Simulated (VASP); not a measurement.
# C in VASP: single point with PBEsol

Aim: the single point of C with PBEsol.

Program: VASP 6.6.1. These are calculated values, not measurements. Logs are shortened: lines on timing, memory, paths and dates and some standing lists are left out, and cuts for length are marked.

### Step 1. The cell of the first run

The cell holds a slab with vacuum, 10 atoms: a = 2.513 Å, b = 2.513 Å, c = 21.996 Å, α = 90.00°, β = 90.00°, γ = 90.00°.

### Step 2. Single point, PBEsol

File INCAR:

```
SYSTEM = C
PREC = Accurate
ENCUT = 520
EDIFF = 1E-6
ISMEAR = 0
SIGMA = 0.03
LREAL = .False.
LASPH = .True.
NELM = 120
ALGO = Normal
ISIF = 2
LWAVE = .False.
LCHARG = .False.
LDIPOL = .True.
IDIPOL = 3
DIPOL = 0.5 0.5 0.500
GGA = PS
NBANDS = 31
GGA_COMPAT = .False.
NELMDL = -8
```

File KPOINTS:

```
Automatic mesh
0
Gamma
  10 10 1
  0 0 0
```

File POSCAR:

```
C
1.0
    2.5128226158      0.0000000000      0.0000000000
    0.0000000000      2.5128226158      0.0000000000
    0.0000000000      0.0000000000     21.9957527322
C
10
Direct
    0.0000000000      0.0000000000      0.3218441063
    0.0000000000      0.5000000000      0.3574404282
    0.5000000000      0.5000000000      0.3994012293
    0.5000000000      1.0000000000      0.4392610238
    0.0000000000      0.0000000000      0.4798742297
    0.0000000000      0.5000000000      0.5201257260
    0.5000000000      0.5000000000      0.5607389307
    0.5000000000      0.0000000000      0.6005987358
    0.0000000000      0.0000000000      0.6425596236
    0.0000000000      0.5000000000      0.6781559665
```

Potentials or basis: VASP PAW PBE potentials, release 64 (C).

Run with:

```
$ cat potpaw_PBE.64/C/POTCAR > POTCAR
$ mpirun -np 1 vasp_std > vasp.out
```

OUTCAR:

```text
SYSTEM = C
   PREC = Accurate
   ENCUT = 520
   EDIFF = 1E-6
   ISMEAR = 0
   LREAL = .False.
   LASPH = .True.
   NELM = 120
   ISIF = 2
   GGA = PS
   NELMDL = -8

 ion  position               nearest neighbor table
   1  0.000  0.000  0.322-   2 1.48   2 1.48
   2  0.000  0.500  0.357-   1 1.48   1 1.48   3 1.56   3 1.56
   3  0.500  0.500  0.399-   4 1.53   4 1.53   2 1.56   2 1.56
   4  0.500  0.000  0.439-   3 1.53   3 1.53   5 1.54   5 1.54
   5  0.000  0.000  0.480-   6 1.54   6 1.54   4 1.54   4 1.54
   6  0.000  0.500  0.520-   5 1.54   5 1.54   7 1.54   7 1.54
   7  0.500  0.500  0.561-   8 1.53   8 1.53   6 1.54   6 1.54
   8  0.500  0.000  0.601-   7 1.53   7 1.53   9 1.56   9 1.56
   9  0.000  0.000  0.643-  10 1.48  10 1.48   8 1.56   8 1.56
  10  0.000  0.500  0.678-   9 1.48   9 1.48

  LATTYP: Found a simple tetragonal cell.
 ALAT       =     2.5128226158
 C/A-ratio  =     8.7534044759

  Lattice vectors:

 A1 = (   2.5128226158,   0.0000000000,   0.0000000000)
 A2 = (   0.0000000000,   2.5128226158,   0.0000000000)
 A3 = (   0.0000000000,   0.0000000000,  21.9957527322)

Analysis of symmetry for initial positions (statically):
=====================================================================
 Subroutine PRICEL returns:
 Original cell was already a primitive cell.

 Routine SETGRP: Setting up the symmetry group for a
 simple tetragonal supercell.

 Subroutine GETGRP returns: Found  8 space group operations
 (whereof  4 operations were pure point group operations)
 out of a pool of 16 trial point group operations.

The static configuration has the point symmetry C_2v.
 The point group associated with its full space group is D_2h.

Analysis of symmetry for dynamics (positions and initial velocities):
=====================================================================
 Subroutine PRICEL returns:
 Original cell was already a primitive cell.

 Routine SETGRP: Setting up the symmetry group for a
 simple tetragonal supercell.

 Subroutine GETGRP returns: Found  8 space group operations
 (whereof  4 operations were pure point group operations)
 out of a pool of 16 trial point group operations.

The dynamic configuration has the point symmetry C_2v.
 The point group associated with its full space group is D_2h.

 Subroutine INISYM returns: Found  8 space group operations
 (whereof  4 operations are pure point group operations),
 and found     1 'primitive' translations

----------------------------------------------------------------------------------------

                                     Primitive cell

  volume of cell :     138.8873

  direct lattice vectors                    reciprocal lattice vectors
     2.512822616  0.000000000  0.000000000     0.397958851  0.000000000  0.000000000
     0.000000000  2.512822616  0.000000000     0.000000000  0.397958851  0.000000000
     0.000000000  0.000000000 21.995752732     0.000000000  0.000000000  0.045463322

  length of vectors
     2.512822616  2.512822616 21.995752732     0.397958851  0.397958851  0.045463322

  position of ions in fractional coordinates (direct lattice)
     0.000000000  0.000000000  0.321844106
     0.000000000  0.500000000  0.357440428
     0.500000000  0.500000000  0.399401229
     0.500000000  0.000000000  0.439261024
     0.000000000  0.000000000  0.479874230
     0.000000000  0.500000000  0.520125726
     0.500000000  0.500000000  0.560738931
     0.500000000  0.000000000  0.600598736
     0.000000000  0.000000000  0.642559624
     0.000000000  0.500000000  0.678155967

  ion indices of the primitive-cell ions
   primitive index   ion index
                 1           1
                 2           2
                 3           3
                 4           4
                 5           5
                 6           6
                 7           7
                 8           8
                 9           9
                10          10

----------------------------------------------------------------------------------------

 KPOINTS: Automatic mesh

Automatic generation of k-mesh.
 Grid dimensions read from file:
 generate k-points for:   10   10    1

 Generating k-lattice:

  Cartesian coordinates                     Fractional coordinates (reciprocal lattice)
     0.039795885  0.000000000  0.000000000     0.100000000  0.000000000  0.000000000
     0.000000000  0.039795885  0.000000000     0.000000000  0.100000000  0.000000000
     0.000000000  0.000000000  0.045463322     0.000000000  0.000000000  1.000000000

  Length of vectors
     0.039795885  0.039795885  0.045463322

  Shift w.r.t. Gamma in fractional coordinates (k-lattice)
     0.000000000  0.000000000  0.000000000

 Subroutine IBZKPT returns following result:
 ===========================================

 Found     36 irreducible k-points:

 Following reciprocal coordinates:
            Coordinates               Weight
  0.000000  0.000000  0.000000      1.000000
  0.100000  0.000000  0.000000      2.000000
  0.000000  0.100000  0.000000      2.000000
  0.200000  0.000000  0.000000      2.000000
  0.000000  0.200000  0.000000      2.000000
  0.300000  0.000000  0.000000      2.000000
[... 16 lines left out ...]
 -0.200000  0.300000  0.000000      4.000000
  0.400000  0.200000  0.000000      4.000000
 [... further k-points ...]
   k-points           NKPTS =     36   k-points in BZ     NKDIM =     36   number of bands    NBANDS=     31
   number of dos      NEDOS =    301   number of ions     NIONS =     10
   total plane-waves  NPLWV =  67200
   dimension x,y,z NGX =    20 NGY =   20 NGZ =  168
   dimension x,y,z NGXF=    40 NGYF=   40 NGZF=  336
   ions per type =              10
   NGX,Y,Z   is equivalent  to a cutoff of  13.23, 13.23, 12.70 a.u.
   NGXF,Y,Z  is equivalent  to a cutoff of  26.46, 26.46, 25.40 a.u.
 SYSTEM =  C
   PREC   = accura    normal or accurate (medium, high low for compatibility)
   ISTART =      0    job   : 0-new  1-cont  2-samecut
   ICHARG =      2    charge: 1-file 2-atom 10-const
   ISPIN  =      1    spin polarized calculation?
   LNONCOLLINEAR =      F non collinear calculations
   LSORBIT =      F    spin-orbit coupling
   LASPH  =      T    aspherical Exc in radial PAW
   ENCUT  =  520.0 eV  38.22 Ry    6.18 a.u.   4.67  4.67 40.90*2*pi/ulx,y,z
   NELM   =    120;   NELMIN=  2; NELMDL= -8     # of ELM steps
   EDIFF  = 0.1E-05   stopping-criterion for ELM
   LREAL  =      F    real-space projection
   EDIFFG = 0.1E-04   stopping-criterion for IOM
   NSW    =      0    number of steps for IOM
   IBRION =     -1    ionic relax: 0-MD 1-quasi-New 2-CG
   NFREE  =      0    steps in history (QN), initial steepest desc. (CG)
   ISIF   =      2    stress and relaxation
   ISYM   =      2    0-nonsym 1-usesym 2-fastsym
   POTIM  = 0.5000    time-step for ionic-motion
   TEBEG  =    0.0;   TEEND  =   0.0 temperature during run
   PSTRESS=    0.0 pullay stress
   NELECT =      40.0000    total number of electrons
   NUPDOWN=      -1.0000    fix difference up-down
   EMIN   =  10.00;   EMAX   =-10.00  energy-range for DOS
   EFERMI =   0.00;   METHOD = LEGACY
   ISMEAR =     0;   SIGMA  =   0.03  broadening in eV -4-tet -1-fermi 0-gaus
   EFERMI_NEDOS =   21; number of points for ismear=-14 and -15
   IALGO  =     38    algorithm
   IMIX   =      4    mixing-type and parameters
     AMIX     =   0.40;   BMIX     =  1.00
     AMIX_MAG =   1.60;   BMIX_MAG =  1.00
  volume/ion in A,a.u.               =      13.89        93.73
  Fermi-wavevector in a.u.,A,eV,Ry     =   1.081120  2.043021 15.902775  1.168821
  Thomas-Fermi vector in A             =   2.217129
   LORBIT       =      0    0 simple, 1 ext, 2 COOP (PROOUT), +10 PAW based schemes
   GGA     = PS    functional components
   LHFCALC =     F    Hartree Fock is set to
   AEXX    =    0.0000 exact exchange contribution
   IVDW    =     0    specifies the selected vdW correction
   LEPSILON=     F    determine dielectric tensor
   LRPA    =     F    only Hartree local field effects (RPA)
 non-spin polarized calculation
 Gauss-broadening in eV      SIGMA  =   0.03
  energy-cutoff  :      520.00
  volume of cell :      138.89
 maximum number of plane-waves:      3797
   NGX =  9   NGY =  9   NGZ = 81

 dipolmoment           0.000000      0.000000     -0.000000 electrons x Angstroem

 number of electron      40.0000004 magnetization

 dipolmoment           0.000000      0.000000      0.000031 electrons x Angstroem

 Free energy of the ion-electron system (eV)
  ---------------------------------------------------
  ext. energy  EPLUGINS =         0.00000000
  ---------------------------------------------------
  free energy    TOTEN  =       -89.21941081 eV

  energy without entropy =      -89.21833015  energy(sigma->0) =      -89.21887048

 E-fermi :  -0.2476     XC(G=0):  -6.4090

 val. band max:       -0.2484664389   @ k =   0.5000   0.4000   0.0000
 cond. band min:      -0.2280478024   @ k =   0.1000   0.0000   0.0000
 fundamental gap:      0.0204186365
 Fermi energy:        -0.2475692950

 k-point     1 :       0.0000    0.0000    0.0000
  band No.  band energies     occupation
      1     -21.9510      2.00000
      2     -20.8538      2.00000
      3     -19.2124      2.00000
      4     -17.0089      2.00000
      5     -14.2465      2.00000
      6     -11.1390      2.00000
[... 23 lines left out ...]
     30       6.8354      0.00000
     31       6.9790      0.00000

 k-point     2 :       0.1000    0.0000    0.0000
  band No.  band energies     occupation
      1     -21.7652      2.00000
      2     -20.6710      2.00000
      3     -19.0363      2.00000
      4     -16.8480      2.00000
      5     -14.1459      2.00000
      6     -11.0420      2.00000
[... 740 lines left out ...]
 k-point    24 :       0.4000    0.2000    0.0000
  band No.  band energies     occupation
      1     -18.3165      2.00000
      2     -17.3194      2.00000
      3     -15.9722      2.00000
      4     -15.0134      2.00000
      5     -14.8168      2.00000
      6     -12.2804      2.00000
[... 23 lines left out ...]
     30      10.4425      0.00000
     31      10.8987      0.00000

 [... further k-points ...]

------------------------ aborting loop because EDIFF is reached ----------------------------------------

 vacuum level on the upper side and lower side of the slab       (xc-potential included)        -0.193        -0.194

  FORCE on cell =-STRESS in cart. coord.  units (eV):
  Direction    XX          YY          ZZ          XY          YZ          ZX
  --------------------------------------------------------------------------------------
  -------------------------------------------------------------------------------------
  Total       -7.3453729      0.4645686      0.3906491      0.0000000      0.0000000      0.0000000
  in kB      -84.7348257      5.3591747      4.5064537      0.0000000      0.0000000      0.0000000
  external PRESSURE =     -24.9563991 kB  Pullay stress =       0.0000000 kB

 VOLUME and BASIS-vectors are now :
 -----------------------------------------------------------------------------
  energy-cutoff  :      520.00
  volume of cell :      138.89
      direct lattice vectors                 reciprocal lattice vectors
     2.512822616  0.000000000  0.000000000     0.397958851  0.000000000  0.000000000
     0.000000000  2.512822616  0.000000000     0.000000000  0.397958851  0.000000000
     0.000000000  0.000000000 21.995752732     0.000000000  0.000000000  0.045463322

 POSITION                                       TOTAL-FORCE (eV/Angst)
 -----------------------------------------------------------------------------------
      0.00000      0.00000      7.07920         0.000000      0.000000     -0.067835
      0.00000      1.25641      7.86217         0.000000      0.000000      0.014935
      1.25641      1.25641      8.78513         0.000000      0.000000     -0.005711
      1.25641      0.00000      9.66188         0.000000      0.000000      0.002890
      0.00000      0.00000     10.55519         0.000000      0.000000     -0.002757
      0.00000      1.25641     11.44056         0.000000      0.000000      0.002757
      1.25641      1.25641     12.33387         0.000000      0.000000     -0.002890
      1.25641      0.00000     13.21062         0.000000      0.000000      0.005711
      0.00000      0.00000     14.13358         0.000000      0.000000     -0.014935
      0.00000      1.25641     14.91655         0.000000      0.000000      0.067835
 -----------------------------------------------------------------------------------
    total drift:                               -0.000000      0.000000      0.005980

  FREE ENERGIE OF THE ION-ELECTRON SYSTEM (eV)
  ---------------------------------------------------
  free  energy   TOTEN  =       -89.2194108065 eV

  energy  without entropy=      -89.2183301482  energy(sigma->0) =      -89.21887048

 vacuum level on the upper side and lower side of the slab         6.897         6.896
```

Run time: 4.5 min. Hardware: 1 thread of Intel Xeon 8259CL, shared host; peak memory 0.29 GiB.

What came out:

* Free energy: -89.2194 eV
* Largest force: 0.068 eV/Å
* Band gap on the k mesh: zero (bands 20 and 21 overlap by 0.39 eV)

Forces on the atoms (eV/Å):
```
C    0.000  0.000 -0.068
C    0.000  0.000  0.015
C    0.000  0.000 -0.006
C    0.000  0.000  0.003
C    0.000  0.000 -0.003
C    0.000  0.000  0.003
C    0.000  0.000 -0.003
C    0.000  0.000  0.006
C    0.000  0.000 -0.015
C    0.000  0.000  0.068
```

Levels at points of the mesh, in eV from the Fermi level:
```tsv
k point	band 17	band 18	band 19	band 20	band 21	band 22	band 23	band 24
(0.00, 0.00, 0.00)	-1.81	-1.19	-0.13	0.23	3.11	3.93	3.95	3.95
(0.50, 0.00, 0.00)	-3.38	-3.36	-0.63	-0.29	0.47	0.65	7.66	7.67
(0.00, 0.50, 0.00)	-2.85	-2.85	-1.22	-1.22	4.02	4.03	7.74	7.74
(0.50, 0.50, 0.00)	-6.77	-6.77	-1.86	-1.86	-0.17	-0.17	5.56	5.56
```

Caveat: the PAW data sets were made with another functional, which shifts forces and pressure a little.

The gap in the log of VASP goes by the Fermi energy; the results here count the filled bands.